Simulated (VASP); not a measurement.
# WSe2 in VASP: single point with PBEsol

Aim: the single point of WSe2 with PBEsol.

Everything below comes from runs of VASP 6.6.1. Logs are shortened: lines on timing, memory, paths and dates and some standing lists are left out, and cuts for length are marked.

## (1) The cell of the first run

The cell holds a slab with vacuum, 3 atoms: a = 3.297 Å, b = 3.297 Å, c = 26.160 Å, α = 90.00°, β = 90.00°, γ = 120.00°.

## (2) Single point, PBEsol

Contents of INCAR:

```
  PREC = Accurate
  ENCUT = 400
  EDIFF = 1E-6
  ISMEAR = 0
  SIGMA = 0.04
  LREAL = False
  LASPH = True
  NELM = 120
  ALGO = Normal
  ISIF = 2
  LWAVE = False
  LCHARG = False
  LDIPOL = True
  IDIPOL = 3
  DIPOL = 0.5 0.5 0.357
  GGA = PS
  NBANDS = 20
  GGA_COMPAT = False
  NELMDL = -8
```

Contents of KPOINTS:

```
regular mesh
0
Gamma
  12 12 1
```

Contents of POSCAR:

```
WSe2
1.0
    3.2971907544      0.0000000000      0.0000000000
   -1.6485953772      2.8554509544      0.0000000000
    0.0000000000      0.0000000000     26.1600000000
Se W
2 1
Direct
    0.6666666667      0.3333333333      0.2936614129
    0.6666666667      0.3333333333      0.4209287257
    0.3333333333      0.6666666667      0.3573135765
```

Potentials or basis: VASP PAW PBE potentials, release 64 (Se, W_sv).

Command:

```console
$ cat potpaw_PBE.64/Se/POTCAR potpaw_PBE.64/W_sv/POTCAR > POTCAR
$ mpirun -np 1 vasp_std > vasp.out
```

OUTCAR:

```text
PREC = Accurate
   ENCUT = 400
   EDIFF = 1E-6
   ISMEAR = 0
   LREAL = False
   LASPH = True
   NELM = 120
   ISIF = 2
   GGA = PS
   NELMDL = -8

 ion  position               nearest neighbor table
   1  0.667  0.333  0.294-   3 2.53   3 2.53   3 2.53
   2  0.667  0.333  0.421-   3 2.53   3 2.53   3 2.53
   3  0.333  0.667  0.357-   2 2.53   2 2.53   2 2.53   1 2.53   1 2.53   1 2.53

  LATTYP: Found a hexagonal cell.
 ALAT       =     3.2971907544
 C/A-ratio  =     7.9340268576

  Lattice vectors:

 A1 = (   3.2971907544,   0.0000000000,   0.0000000000)
 A2 = (  -1.6485953772,   2.8554509544,   0.0000000000)
 A3 = (   0.0000000000,   0.0000000000,  26.1600000000)

Analysis of symmetry for initial positions (statically):
=====================================================================
 Subroutine PRICEL returns:
 Original cell was already a primitive cell.

 Routine SETGRP: Setting up the symmetry group for a
 hexagonal supercell.

 Subroutine GETGRP returns: Found  6 space group operations
 (whereof  6 operations were pure point group operations)
 out of a pool of 24 trial point group operations.

The static configuration has the point symmetry C_3v.

Analysis of symmetry for dynamics (positions and initial velocities):
=====================================================================
 Subroutine PRICEL returns:
 Original cell was already a primitive cell.

 Routine SETGRP: Setting up the symmetry group for a
 hexagonal supercell.

 Subroutine GETGRP returns: Found  6 space group operations
 (whereof  6 operations were pure point group operations)
 out of a pool of 24 trial point group operations.

The dynamic configuration has the point symmetry C_3v.

 Subroutine INISYM returns: Found  6 space group operations
 (whereof  6 operations are pure point group operations),
 and found     1 'primitive' translations

----------------------------------------------------------------------------------------

                                     Primitive cell

  volume of cell :     246.2955

  direct lattice vectors                    reciprocal lattice vectors
     3.297190754  0.000000000  0.000000000     0.303288488  0.175103690  0.000000000
    -1.648595377  2.855450954  0.000000000     0.000000000  0.350207381  0.000000000
     0.000000000  0.000000000 26.160000000     0.000000000  0.000000000  0.038226300

  length of vectors
     3.297190754  3.297190754 26.160000000     0.350207381  0.350207381  0.038226300

  position of ions in fractional coordinates (direct lattice)
     0.666666667  0.333333333  0.293661413
     0.666666667  0.333333333  0.420928726
     0.333333333  0.666666667  0.357313576

  ion indices of the primitive-cell ions
   primitive index   ion index
                 1           1
                 2           2
                 3           3

----------------------------------------------------------------------------------------

 KPOINTS: regular mesh

Automatic generation of k-mesh.
 Grid dimensions read from file:
 generate k-points for:   12   12    1

 Generating k-lattice:

  Cartesian coordinates                     Fractional coordinates (reciprocal lattice)
     0.025274041  0.014591974  0.000000000     0.083333333  0.000000000  0.000000000
     0.000000000  0.029183948  0.000000000     0.000000000  0.083333333  0.000000000
     0.000000000  0.000000000  0.038226300     0.000000000  0.000000000  1.000000000

  Length of vectors
     0.029183948  0.029183948  0.038226300

  Shift w.r.t. Gamma in fractional coordinates (k-lattice)
     0.000000000  0.000000000  0.000000000

 Subroutine IBZKPT returns following result:
 ===========================================

 Found     19 irreducible k-points:

 Following reciprocal coordinates:
            Coordinates               Weight
  0.000000  0.000000  0.000000      1.000000
  0.083333  0.000000  0.000000      6.000000
  0.166667 -0.000000  0.000000      6.000000
  0.250000 -0.000000  0.000000      6.000000
  0.333333 -0.000000  0.000000      6.000000
  0.416667 -0.000000  0.000000      6.000000
[... 11 lines left out ...]
  0.333333  0.250000  0.000000     12.000000
  0.333333  0.333333  0.000000      2.000000
   k-points           NKPTS =     19   k-points in BZ     NKDIM =     19   number of bands    NBANDS=     20
   number of dos      NEDOS =    301   number of ions     NIONS =      3
   total plane-waves  NPLWV = 103680
   dimension x,y,z NGX =    24 NGY =   24 NGZ =  180
   dimension x,y,z NGXF=    48 NGYF=   48 NGZF=  360
   ions per type =               2   1
   NGX,Y,Z   is equivalent  to a cutoff of  12.10, 12.10, 11.44 a.u.
   NGXF,Y,Z  is equivalent  to a cutoff of  24.20, 24.20, 22.88 a.u.
 SYSTEM =  unknown system
   PREC   = accura    normal or accurate (medium, high low for compatibility)
   ISTART =      0    job   : 0-new  1-cont  2-samecut
   ICHARG =      2    charge: 1-file 2-atom 10-const
   ISPIN  =      1    spin polarized calculation?
   LNONCOLLINEAR =      F non collinear calculations
   LSORBIT =      F    spin-orbit coupling
   LASPH  =      T    aspherical Exc in radial PAW
   ENCUT  =  400.0 eV  29.40 Ry    5.42 a.u.   5.38  5.38 42.66*2*pi/ulx,y,z
   NELM   =    120;   NELMIN=  2; NELMDL= -8     # of ELM steps
   EDIFF  = 0.1E-05   stopping-criterion for ELM
   LREAL  =      F    real-space projection
   EDIFFG = 0.1E-04   stopping-criterion for IOM
   NSW    =      0    number of steps for IOM
   IBRION =     -1    ionic relax: 0-MD 1-quasi-New 2-CG
   NFREE  =      0    steps in history (QN), initial steepest desc. (CG)
   ISIF   =      2    stress and relaxation
   ISYM   =      2    0-nonsym 1-usesym 2-fastsym
   POTIM  = 0.5000    time-step for ionic-motion
   TEBEG  =    0.0;   TEEND  =   0.0 temperature during run
   PSTRESS=    0.0 pullay stress
   NELECT =      26.0000    total number of electrons
   NUPDOWN=      -1.0000    fix difference up-down
   EMIN   =  10.00;   EMAX   =-10.00  energy-range for DOS
   EFERMI =   0.00;   METHOD = LEGACY
   ISMEAR =     0;   SIGMA  =   0.04  broadening in eV -4-tet -1-fermi 0-gaus
   EFERMI_NEDOS =   21; number of points for ismear=-14 and -15
   IALGO  =     38    algorithm
   IMIX   =      4    mixing-type and parameters
     AMIX     =   0.40;   BMIX     =  1.00
     AMIX_MAG =   1.60;   BMIX_MAG =  1.00
  volume/ion in A,a.u.               =      82.10       554.03
  Fermi-wavevector in a.u.,A,eV,Ry     =   0.773714  1.462107  8.144901  0.598633
  Thomas-Fermi vector in A             =   1.875617
   LORBIT       =      0    0 simple, 1 ext, 2 COOP (PROOUT), +10 PAW based schemes
   GGA     = PS    functional components
   LHFCALC =     F    Hartree Fock is set to
   AEXX    =    0.0000 exact exchange contribution
   IVDW    =     0    specifies the selected vdW correction
   LEPSILON=     F    determine dielectric tensor
   LRPA    =     F    only Hartree local field effects (RPA)
 non-spin polarized calculation
 Gauss-broadening in eV      SIGMA  =   0.04
  energy-cutoff  :      400.00
  volume of cell :      246.30
 maximum number of plane-waves:      4549
 NGX is ok and might be reduce to    24
   NGX = 11   NGY = 11   NGZ = 85

 dipolmoment           0.000000      0.000000     -0.000000 electrons x Angstroem

 number of electron      25.9999993 magnetization

 dipolmoment           0.000000      0.000000      0.000047 electrons x Angstroem

 Free energy of the ion-electron system (eV)
  ---------------------------------------------------
  ext. energy  EPLUGINS =         0.00000000
  ---------------------------------------------------
  free energy    TOTEN  =       -23.22957165 eV

  energy without entropy =      -23.22957165  energy(sigma->0) =      -23.22957165

 E-fermi :  -2.2713     XC(G=0):  -3.0779

 val. band max:       -2.4575944516   @ k =   0.3333   0.3333   0.0000
 cond. band min:      -0.8731882404   @ k =   0.3333   0.3333   0.0000
 fundamental gap:      1.5844062112
 Fermi energy:        -2.2712909350

 k-point     1 :       0.0000    0.0000    0.0000
  band No.  band energies     occupation
      1     -76.4312      2.00000
      2     -40.6759      2.00000
      3     -40.5521      2.00000
      4     -40.5521      2.00000
      5     -17.2727      2.00000
      6     -15.9667      2.00000
[... 12 lines left out ...]
     19       2.4217      0.00000
     20       2.7174      0.00000

 k-point     2 :       0.0833    0.0000    0.0000
  band No.  band energies     occupation
      1     -76.4305      2.00000
      2     -40.6729      2.00000
      3     -40.5677      2.00000
      4     -40.5557      2.00000
      5     -17.1678      2.00000
      6     -15.9152      2.00000
[... 12 lines left out ...]
     19       2.5590      0.00000
     20       2.9184      0.00000

 k-point     3 :       0.1667   -0.0000    0.0000
  band No.  band energies     occupation
      1     -76.4286      2.00000
      2     -40.6647      2.00000
      3     -40.6101      2.00000
      4     -40.5657      2.00000
      5     -16.8673      2.00000
      6     -15.7679      2.00000
[... 12 lines left out ...]
     19       2.9470      0.00000
     20       3.3478      0.00000

 k-point     4 :       0.2500   -0.0000    0.0000
  band No.  band energies     occupation
      1     -76.4261      2.00000
      2     -40.6676      2.00000
      3     -40.6535      2.00000
      4     -40.5793      2.00000
      5     -16.4154      2.00000
      6     -15.5487      2.00000
[... 314 lines left out ...]
 k-point    18 :       0.3333    0.2500    0.0000
  band No.  band energies     occupation
      1     -76.4202      2.00000
      2     -40.7414      2.00000
      3     -40.6722      2.00000
      4     -40.6271      2.00000
      5     -15.0613      2.00000
      6     -14.8973      2.00000
[... 12 lines left out ...]
     19       4.6516      0.00000
     20       6.0007      0.00000

 k-point    19 :       0.3333    0.3333    0.0000
  band No.  band energies     occupation
      1     -76.4198      2.00000
      2     -40.7239      2.00000
      3     -40.6993      2.00000
      4     -40.6256      2.00000
      5     -14.9725      2.00000
      6     -14.8508      2.00000
[... 12 lines left out ...]
     19       3.9935      0.00000
     20       6.2520      0.00000

------------------------ aborting loop because EDIFF is reached ----------------------------------------

 vacuum level on the upper side and lower side of the slab       (xc-potential included)        -0.006        -0.007

  FORCE on cell =-STRESS in cart. coord.  units (eV):
  Direction    XX          YY          ZZ          XY          YZ          ZX
  --------------------------------------------------------------------------------------
  -------------------------------------------------------------------------------------
  Total       -0.6408920     -0.6408920      0.0445807      0.0000000      0.0000000      0.0000000
  in kB       -4.1690676     -4.1690676      0.2900023      0.0000000      0.0000000      0.0000000
  external PRESSURE =      -2.6827110 kB  Pullay stress =       0.0000000 kB

 VOLUME and BASIS-vectors are now :
 -----------------------------------------------------------------------------
  energy-cutoff  :      400.00
  volume of cell :      246.30
      direct lattice vectors                 reciprocal lattice vectors
     3.297190754  0.000000000  0.000000000     0.303288488  0.175103690  0.000000000
    -1.648595377  2.855450954  0.000000000     0.000000000  0.350207381  0.000000000
     0.000000000  0.000000000 26.160000000     0.000000000  0.000000000  0.038226300

 POSITION                                       TOTAL-FORCE (eV/Angst)
 -----------------------------------------------------------------------------------
      1.64860      0.95182      7.68218        -0.000000      0.000000     -0.014610
      1.64860      0.95182     11.01150         0.000000     -0.000000      0.028847
     -0.00000      1.90363      9.34732        -0.000000      0.000000     -0.014236
 -----------------------------------------------------------------------------------
    total drift:                                0.000000     -0.000000      0.000195

  FREE ENERGIE OF THE ION-ELECTRON SYSTEM (eV)
  ---------------------------------------------------
  free  energy   TOTEN  =       -23.2295716544 eV

  energy  without entropy=      -23.2295716544  energy(sigma->0) =      -23.22957165

 vacuum level on the upper side and lower side of the slab         2.707         2.706
```

Run time: 1.8 min. Hardware: 1 thread of Intel Xeon 8481C, shared host; peak memory 0.33 GiB.

Results:

- Free energy: -23.2296 eV
- Largest force: 0.029 eV/Å
- Band gap on the k mesh: 1.58 eV

Forces on the atoms (eV/Å):
```
Se   0.000  0.000 -0.015
Se   0.000  0.000  0.029
W    0.000  0.000 -0.014
```

Caveat: the PAW data sets were made with another functional, which shifts forces and pressure a little; spin-orbit coupling is left out, which moves the levels of the heavy elements.
